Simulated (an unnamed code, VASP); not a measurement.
# Two plane-wave programs on ZnS

```
CELL_PARAMETERS angstrom
0.00000 2.42544 2.42544
2.42544 0.00000 2.42544
2.42544 2.42544 0.00000
ATOMIC_POSITIONS crystal
S 0.00000 0.00000 0.00000
Zn 0.50000 0.50000 0.50000
```

Alike in both runs: task single point; functional r2SCAN; k mesh 12 × 12 × 12; occupations gaussian, width 0.05 eV; no spin polarisation.

|  | VASP | unnamed code |
| --- | --- | --- |
| version | VASP 6.6.1 | unnamed code |
| potentials or method | VASP PAW PBE potentials, release 64 (S, Zn) | scalar-relativistic, plane waves, PAW |
| plane-wave cutoff (eV) | 550 | 500 |
| valence electrons in the cell | 18 | 18 |

|  | VASP | unnamed code | unnamed code less VASP |
| --- | --- | --- | --- |
| gap on the k mesh at the Fermi level (eV) | 0.11 | 0.11 | +0.005 |
| least direct gap on the mesh (eV) | 3.33 | 3.33 | +0.007 |
| pressure (GPa) | 16.6 | 16.6 | -0.04 |

VASP's potentials were made for PBE, not for r2SCAN. The functional is the same, so the differences come from potentials, cutoffs and numerics.

Run times:

|  | VASP | unnamed code |
| --- | --- | --- |
| wall time | not given | 3.5 s |
| run on | 1 core | 1 thread |
| processor | Intel Xeon 8259CL | Intel Xeon Platinum 8488C (Sapphire Rapids) |
| launch command | `mpirun -np 1 vasp_std > vasp.out` | `dft run input.yaml --threads 1 --pin off --max-ram 2560MiB --backend cpu --events-out ev --progress --plain --runs-dir out` |

Each run was timed once on a shared host, so it is rough. A run may also have computed things that aren't shown. The unnamed code was a development build. These times show the scale of the cost.
